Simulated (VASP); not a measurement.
## InAs: relaxation of cell and atoms with PBEsol

InAs:

```
In As
1.0
     0.00000    2.89130    2.89130
     2.89130    0.00000    2.89130
     2.89130    2.89130    0.00000
In As
1 1
Direct
  0.00000 0.00000 0.00000
  0.25000 0.25000 0.25000
```

```
Program                : VASP 6.6.1
Task                   : relaxation of cell and atoms
Functional             : PBEsol
Potentials or basis    : VASP PAW PBE potentials, release 64 (In_d, As)
Cutoff                 : 500 eV
k mesh                 : 10 × 10 × 10
Occupations            : gaussian, width 0.02 eV
Spin                   : no spin polarisation
Target pressure        : 12.5 GPa
Dipole correction      : no
Further INCAR settings : ALGO = Normal; EDIFF = 1e-07; IBRION = 2; EDIFFG = -0.002; NSW = 100; ISIF = 3
```

- Relaxed volume: 24.17 Å³/atom
- Relaxed cell: a = 4.089 Å, b = 4.089 Å, c = 4.089 Å, α = 60.00°, β = 60.00°, γ = 60.00°
- Space group after relaxing (to 0.1 Å): F-43m (No. 216)
- Energy change on relaxing (the run minimises the enthalpy): +0.4 meV/atom
- Ionic steps: 3
- Pressure after relaxing: 12.5 GPa
- Band gap on the k mesh: 0.40 eV

The path:
| step | energy change (eV) | largest force (eV/Å) | pressure (GPa) | volume (Å³) |
| --- | --- | --- | --- | --- |
| 1 | 0.0000 | 0.0000 | 12.48 | 48.34 |
| 2 | 0.0014 | 0.0000 | 12.53 | 48.32 |
| 3 | 0.0008 | 0.0000 | 12.51 | 48.33 |

Final structure:
```xyz
2
Lattice="0.0000 2.8911 2.8911 2.8911 0.0000 2.8911 2.8911 2.8911 0.0000" Properties=species:S:1:pos:R:3 pbc="T T T"
In    0.0000    0.0000    0.0000
As    1.4456    1.4456    1.4456
```

Levels at points of the mesh, in eV from the valence-band top:
| k point | band 7 | band 8 | band 9 | band 10 | band 11 | band 12 |
| --- | --- | --- | --- | --- | --- | --- |
| (0.00, 0.00, 0.00) | 0.00 | 0.00 | 0.00 | 0.40 | 3.88 | 3.88 |
| (0.50, 0.00, 0.00) | -6.59 | -1.22 | -1.22 | 1.17 | 4.67 | 4.67 |
| (0.50, 0.50, 0.00) | -6.53 | -2.85 | -2.85 | 1.18 | 1.94 | 10.00 |

It took 110 s on 1 thread of Intel Xeon 8481C, with other jobs on the host, peak memory 0.19 GiB.

Caveat: the cell is relaxed towards a set pressure, so the run minimises the enthalpy, not the energy; semilocal functionals underestimate gaps, and a narrow one can read as zero; the PAW data sets were made with another functional, which shifts forces and pressure a little; spin-orbit coupling is left out, which moves the levels of the heavy elements.
